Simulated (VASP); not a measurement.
# TiO2 (C2/c) in VASP: single point with LDA

Aim: the single point of TiO2 with LDA.

Program: VASP 6.6.1. These are calculated values, not measurements. Logs are shortened: lines on timing, memory, paths and dates and some standing lists are left out, and cuts for length are marked.

## Step 1: The cell of the first run

The structure is monoclinic, space group C2/c (No. 15). Conventional cell: a = 5.412 Å, b = 5.413 Å, c = 5.472 Å, α = 90.00°, β = 118.77°, γ = 90.00°. Ti (site symmetry 2) has 6 O at 1.93 to 2.00 Å within 2.6 Å. O (site symmetry 1) has 3 Ti at 1.93 to 2.00 Å and 2 O at 2.50 Å within 2.6 Å.

## Step 2: Single point, LDA

INCAR

```
SYSTEM = TiO2
PREC = Accurate
ENCUT = 600
EDIFF = 1E-6
ISMEAR = 0
SIGMA = 0.01
LREAL = .False.
LASPH = .True.
NELM = 120
ALGO = Normal
ISIF = 2
LWAVE = .False.
LCHARG = .False.
NBANDS = 33
GGA_COMPAT = .False.
```

KPOINTS

```
regular mesh
0
Gamma
  5 5 4
  0 0 0
```

POSCAR

```
TiO2
1.0
    2.7060340000     -2.7066550000      0.0000000000
    2.7060340000      2.7066550000      0.0000000000
   -2.6335310000      0.0000000000      4.7966370000
Ti O
2 4
Direct
    0.1341099992      0.8658900008      0.2500000000
    0.8658900008      0.1341099992      0.7500000000
    0.3312209996      0.0887550001      0.6671490004
    0.6687790004      0.9112449999      0.3328509996
    0.9112449999      0.6687790004      0.8328509996
    0.0887550001      0.3312209996      0.1671490004
```

Potentials or basis: VASP PAW LDA potentials, release 64 (Ti_sv, O).

Run with:

```bash
$ cat potpaw_LDA.64/Ti_sv/POTCAR potpaw_LDA.64/O/POTCAR > POTCAR
$ mpirun -np 1 vasp_std > vasp.out
```

OUTCAR:

```text
SYSTEM = TiO2
   PREC = Accurate
   ENCUT = 600
   EDIFF = 1E-6
   ISMEAR = 0
   LREAL = .False.
   LASPH = .True.
   NELM = 120
   ISIF = 2

 ion  position               nearest neighbor table
   1  0.134  0.866  0.250-   4 1.93   6 1.93   6 1.98   4 1.98   3 2.00   5 2.00
   2  0.866  0.134  0.750-   5 1.93   3 1.93   5 1.98   3 1.98   6 2.00   4 2.00
   3  0.331  0.089  0.667-   2 1.93   2 1.98   1 2.00
   4  0.669  0.911  0.333-   1 1.93   1 1.98   2 2.00
   5  0.911  0.669  0.833-   2 1.93   2 1.98   1 2.00
   6  0.089  0.331  0.167-   1 1.93   1 1.98   2 2.00

  LATTYP: Found a base centered monoclinic cell.
 ALAT       =     5.4120680000
 B/A-ratio  =     1.0002294871
 C/A-ratio  =     1.0110809974
 COS(beta)  =    -0.4812705001

  Lattice vectors:

 A1 = (   2.7060340000,  -2.7066550000,   0.0000000000)
 A2 = (   2.7060340000,   2.7066550000,   0.0000000000)
 A3 = (  -2.6335310000,   0.0000000000,   4.7966370000)

Analysis of symmetry for initial positions (statically):
=====================================================================
 Subroutine PRICEL returns:
 Original cell was already a primitive cell.

 Routine SETGRP: Setting up the symmetry group for a
 base centered monoclinic supercell.

 Subroutine GETGRP returns: Found  4 space group operations
 (whereof  2 operations were pure point group operations)
 out of a pool of  4 trial point group operations.

The static configuration has the point symmetry S_2 .
 The point group associated with its full space group is C_2h.

Analysis of symmetry for dynamics (positions and initial velocities):
=====================================================================
 Subroutine PRICEL returns:
 Original cell was already a primitive cell.

 Routine SETGRP: Setting up the symmetry group for a
 base centered monoclinic supercell.

 Subroutine GETGRP returns: Found  4 space group operations
 (whereof  2 operations were pure point group operations)
 out of a pool of  4 trial point group operations.

The dynamic configuration has the point symmetry S_2 .
 The point group associated with its full space group is C_2h.

 Subroutine INISYM returns: Found  4 space group operations
 (whereof  2 operations are pure point group operations),
 and found     1 'primitive' translations

----------------------------------------------------------------------------------------

                                     Primitive cell

  volume of cell :      70.2640

  direct lattice vectors                    reciprocal lattice vectors
     2.706034000 -2.706655000  0.000000000     0.184772253 -0.184729860  0.101446796
     2.706034000  2.706655000  0.000000000     0.184772253  0.184729860  0.101446796
    -2.633531000  0.000000000  4.796637000     0.000000000  0.000000000  0.208479399

  length of vectors
     3.827349122  3.827349122  5.472039111     0.280280858  0.280280858  0.208479399

  position of ions in fractional coordinates (direct lattice)
     0.134109999  0.865890001  0.250000000
     0.865890001  0.134109999  0.750000000
     0.331221000  0.088755000  0.667149000
     0.668779000  0.911245000  0.332851000
     0.911245000  0.668779000  0.832851000
     0.088755000  0.331221000  0.167149000

  ion indices of the primitive-cell ions
   primitive index   ion index
                 1           1
                 2           2
                 3           3
                 4           4
                 5           5
                 6           6

----------------------------------------------------------------------------------------

 KPOINTS: regular mesh

Automatic generation of k-mesh.
 Grid dimensions read from file:
 generate k-points for:    5    5    4

 Generating k-lattice:

  Cartesian coordinates                     Fractional coordinates (reciprocal lattice)
     0.036954451 -0.036945972  0.020289359     0.200000000 -0.000000000  0.000000000
     0.036954451  0.036945972  0.020289359    -0.000000000  0.200000000  0.000000000
     0.000000000  0.000000000  0.052119850     0.000000000  0.000000000  0.250000000

  Length of vectors
     0.056056172  0.056056172  0.052119850

  Shift w.r.t. Gamma in fractional coordinates (k-lattice)
     0.000000000  0.000000000  0.000000000

 Subroutine IBZKPT returns following result:
 ===========================================

 Found     33 irreducible k-points:

 Following reciprocal coordinates:
            Coordinates               Weight
  0.000000  0.000000  0.000000      1.000000
  0.200000  0.000000 -0.000000      4.000000
  0.400000  0.000000  0.000000      4.000000
  0.200000  0.200000 -0.000000      2.000000
  0.400000  0.200000  0.000000      4.000000
 -0.400000  0.200000 -0.000000      4.000000
[... 16 lines left out ...]
 -0.200000 -0.400000  0.250000      4.000000
 -0.200000 -0.200000  0.250000      2.000000
 [... further k-points ...]
   k-points           NKPTS =     33   k-points in BZ     NKDIM =     33   number of bands    NBANDS=     33
   number of dos      NEDOS =    301   number of ions     NIONS =      6
   total plane-waves  NPLWV =  49152
   dimension x,y,z NGX =    32 NGY =   32 NGZ =   48
   dimension x,y,z NGXF=    64 NGYF=   64 NGZF=   96
   ions per type =               2   4
   NGX,Y,Z   is equivalent  to a cutoff of  13.90, 13.90, 14.58 a.u.
   NGXF,Y,Z  is equivalent  to a cutoff of  27.80, 27.80, 29.17 a.u.
 SYSTEM =  TiO2
   PREC   = accura    normal or accurate (medium, high low for compatibility)
   ISTART =      0    job   : 0-new  1-cont  2-samecut
   ICHARG =      2    charge: 1-file 2-atom 10-const
   ISPIN  =      1    spin polarized calculation?
   LNONCOLLINEAR =      F non collinear calculations
   LSORBIT =      F    spin-orbit coupling
   LASPH  =      T    aspherical Exc in radial PAW
   ENCUT  =  600.0 eV  44.10 Ry    6.64 a.u.   7.64  7.64 10.93*2*pi/ulx,y,z
   NELM   =    120;   NELMIN=  2; NELMDL= -5     # of ELM steps
   EDIFF  = 0.1E-05   stopping-criterion for ELM
   LREAL  =      F    real-space projection
   EDIFFG = 0.1E-04   stopping-criterion for IOM
   NSW    =      0    number of steps for IOM
   IBRION =     -1    ionic relax: 0-MD 1-quasi-New 2-CG
   NFREE  =      0    steps in history (QN), initial steepest desc. (CG)
   ISIF   =      2    stress and relaxation
   ISYM   =      2    0-nonsym 1-usesym 2-fastsym
   POTIM  = 0.5000    time-step for ionic-motion
   TEBEG  =    0.0;   TEEND  =   0.0 temperature during run
   PSTRESS=    0.0 pullay stress
   NELECT =      48.0000    total number of electrons
   NUPDOWN=      -1.0000    fix difference up-down
   EMIN   =  10.00;   EMAX   =-10.00  energy-range for DOS
   EFERMI =   0.00;   METHOD = LEGACY
   ISMEAR =     0;   SIGMA  =   0.01  broadening in eV -4-tet -1-fermi 0-gaus
   EFERMI_NEDOS =   21; number of points for ismear=-14 and -15
   IALGO  =     38    algorithm
   IMIX   =      4    mixing-type and parameters
     AMIX     =   0.40;   BMIX     =  1.00
     AMIX_MAG =   1.60;   BMIX_MAG =  1.00
  volume/ion in A,a.u.               =      11.71        79.03
  Fermi-wavevector in a.u.,A,eV,Ry     =   1.441820  2.724644 28.284385  2.078844
  Thomas-Fermi vector in A             =   2.560409
   LORBIT       =      0    0 simple, 1 ext, 2 COOP (PROOUT), +10 PAW based schemes
   GGA     = CA    functional components
   LHFCALC =     F    Hartree Fock is set to
   AEXX    =    0.0000 exact exchange contribution
   IVDW    =     0    specifies the selected vdW correction
   LEPSILON=     F    determine dielectric tensor
   LRPA    =     F    only Hartree local field effects (RPA)
 non-spin polarized calculation
 Gauss-broadening in eV      SIGMA  =   0.01
  energy-cutoff  :      600.00
  volume of cell :       70.26
 maximum number of plane-waves:      2364
   NGX = 15   NGY = 15   NGZ = 21

 number of electron      48.0000002 magnetization

 Free energy of the ion-electron system (eV)
  ---------------------------------------------------
  ext. energy  EPLUGINS =         0.00000000
  ---------------------------------------------------
  free energy    TOTEN  =       -58.69153893 eV

  energy without entropy =      -58.69153893  energy(sigma->0) =      -58.69153893

 E-fermi :   2.8827     XC(G=0): -11.1904

 val. band max:        2.8158073615   @ k =  -0.4000   0.4000   0.0000
 cond. band min:       4.7427177304   @ k =   0.0000   0.0000   0.0000
 fundamental gap:      1.9269103689
 Fermi energy:         2.8826799872

 k-point     1 :       0.0000    0.0000    0.0000
  band No.  band energies     occupation
      1     -52.9737      2.00000
      2     -52.9169      2.00000
      3     -29.8106      2.00000
      4     -29.5837      2.00000
      5     -29.5834      2.00000
      6     -29.5193      2.00000
[... 25 lines left out ...]
     32       7.8903      0.00000
     33       7.8963      0.00000

 k-point     2 :       0.2000    0.0000   -0.0000
  band No.  band energies     occupation
      1     -52.9688      2.00000
      2     -52.9205      2.00000
      3     -29.7973      2.00000
      4     -29.6250      2.00000
      5     -29.5873      2.00000
      6     -29.5338      2.00000
[... 25 lines left out ...]
     32       8.2438      0.00000
     33       8.6183      0.00000

 k-point     3 :       0.4000    0.0000    0.0000
  band No.  band energies     occupation
      1     -52.9584      2.00000
      2     -52.9287      2.00000
      3     -29.7719      2.00000
      4     -29.6922      2.00000
      5     -29.5925      2.00000
      6     -29.5516      2.00000
[... 25 lines left out ...]
     32       8.5451      0.00000
     33       9.0924      0.00000

 k-point     4 :       0.2000    0.2000   -0.0000
  band No.  band energies     occupation
      1     -52.9615      2.00000
      2     -52.9265      2.00000
      3     -29.7685      2.00000
      4     -29.6572      2.00000
      5     -29.6097      2.00000
      6     -29.5460      2.00000
[... 673 lines left out ...]
     32       9.3272      0.00000
     33       9.7640      0.00000

 k-point    23 :      -0.2000   -0.4000    0.2500
  band No.  band energies     occupation
      1     -52.9581      2.00000
      2     -52.9276      2.00000
      3     -29.7916      2.00000
      4     -29.6932      2.00000
      5     -29.6110      2.00000
      6     -29.5779      2.00000
[... 25 lines left out ...]
     32       9.2795      0.00000
     33       9.4664      0.00000

 k-point    24 :      -0.2000   -0.2000    0.2500
  band No.  band energies     occupation
      1     -52.9669      2.00000
      2     -52.9210      2.00000
      3     -29.8066      2.00000
      4     -29.6414      2.00000
      5     -29.6034      2.00000
      6     -29.5502      2.00000
[... 25 lines left out ...]
     32       8.9139      0.00000
     33       9.0175      0.00000

 [... further k-points ...]
[... 5 lines left out ...]
  --------------------------------------------------------------------------------------
  -------------------------------------------------------------------------------------
  Total       -5.3534671     -5.3690275     -5.2480065      0.0000000      0.0000000     -0.1848358
  in kB     -122.0710618   -122.4258726   -119.6663225      0.0000000      0.0000000     -4.2146706
  external PRESSURE =    -121.3877523 kB  Pullay stress =       0.0000000 kB

 VOLUME and BASIS-vectors are now :
 -----------------------------------------------------------------------------
  energy-cutoff  :      600.00
  volume of cell :       70.26
      direct lattice vectors                 reciprocal lattice vectors
     2.706034000 -2.706655000  0.000000000     0.184772253 -0.184729860  0.101446796
     2.706034000  2.706655000  0.000000000     0.184772253  0.184729860  0.101446796
    -2.633531000  0.000000000  4.796637000     0.000000000  0.000000000  0.208479399

 POSITION                                       TOTAL-FORCE (eV/Angst)
 -----------------------------------------------------------------------------------
      2.04765      1.98068      1.19916         0.000000      0.064766      0.000000
      0.73089     -1.98068      3.59748         0.000000     -0.064766      0.000000
     -0.62049     -0.65627      3.20007         0.011657     -0.045652     -0.314999
      3.39903      0.65627      1.59657        -0.011657      0.045652      0.314999
      2.08226     -0.65627      3.99488        -0.011657     -0.045652      0.314999
      0.69628      0.65627      0.80175         0.011657      0.045652     -0.314999
 -----------------------------------------------------------------------------------
    total drift:                               -0.000000      0.000000      0.000000

  FREE ENERGIE OF THE ION-ELECTRON SYSTEM (eV)
  ---------------------------------------------------
  free  energy   TOTEN  =       -58.6915389280 eV

  energy  without entropy=      -58.6915389280  energy(sigma->0) =      -58.69153893
```

Wall time 79 s (1 thread of Intel Xeon (Emerald Rapids), shared host); peak memory 0.22 GiB.

What came out:

- Free energy: -58.6915 eV
- Pressure: -12.1 GPa
- Largest force: 0.319 eV/Å
- Band gap on the k mesh: 1.93 eV (least direct gap 2.28 eV)

Forces on the atoms (eV/Å):
```
Ti   0.000  0.065  0.000
Ti   0.000 -0.065  0.000
O    0.012 -0.046 -0.315
O   -0.012  0.046  0.315
O   -0.012 -0.046  0.315
O    0.012  0.046 -0.315
```

Levels at points of the mesh, in eV from the valence-band top:
```csv
k point,band 20,band 21,band 22,band 23,band 24,band 25,band 26,band 27,band 28,band 29
"(0.00, 0.00, 0.00)",-0.83,-0.80,-0.75,-0.47,-0.46,1.93,2.66,3.70,3.71,3.77
"(0.00, 0.00, 0.50)",-1.37,-1.28,-1.28,-0.15,-0.15,2.28,2.28,3.53,3.53,3.97
```

Caveat: the cell stands under tension.
